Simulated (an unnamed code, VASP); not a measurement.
**One calculation of ZnS, two programs**

```
CELL_PARAMETERS angstrom
0.00000 2.64821 2.64821
2.64821 0.00000 2.64821
2.64821 2.64821 0.00000
ATOMIC_POSITIONS crystal
Zn 0.00000 0.00000 0.00000
S 0.75000 0.75000 0.75000
```

Alike in both runs: functional LDA; k mesh 8 × 8 × 8; occupations gaussian, width 0.02 eV; no spin polarisation.

The unnamed code relaxed the structure, and its values are those at the end. VASP's run is a single point on that final structure, the one shown.

|  | VASP | unnamed code |
| --- | --- | --- |
| version | VASP 6.6.1 | unnamed code |
| potentials or method | VASP PAW LDA potentials, release 64 (Zn, S), cutoff 520 eV | scalar-relativistic, plane waves, PAW |
| valence electrons in the cell | 18 | 18 |

The unnamed code gave:

```
gap on the k mesh at the Fermi level (eV) : 2.12
least direct gap on the mesh (eV)         : 2.12
pressure (GPa)                            : 0.0
```

**Question.** Estimate VASP's values.

**Answer.** gap on the k mesh at the Fermi level (eV): 2.16; least direct gap on the mesh (eV): 2.16; pressure (GPa): 0.3.

LDA's correlation is that of Perdew and Zunger in VASP and of Perdew and Wang (1992) in the unnamed code.

Time and hardware:

|  | unnamed code | VASP |
| --- | --- | --- |
| wall time | 4.6 s | not given |
| run on | 4 threads | 1 core |
| processor | Arm Neoverse V2 | AMD EPYC 7R13 |
| launch command | `dft run input.yaml --threads 4 --pin off --max-ram 10240MiB --backend cpu --events-out ev --progress --plain --runs-dir out` | `mpirun -np 1 vasp_std > vasp.out` |

Each time is that of a single run on a shared host, so it is rough. The unnamed code's time covers its whole relaxation, of 5 steps. The unnamed code was a development build.
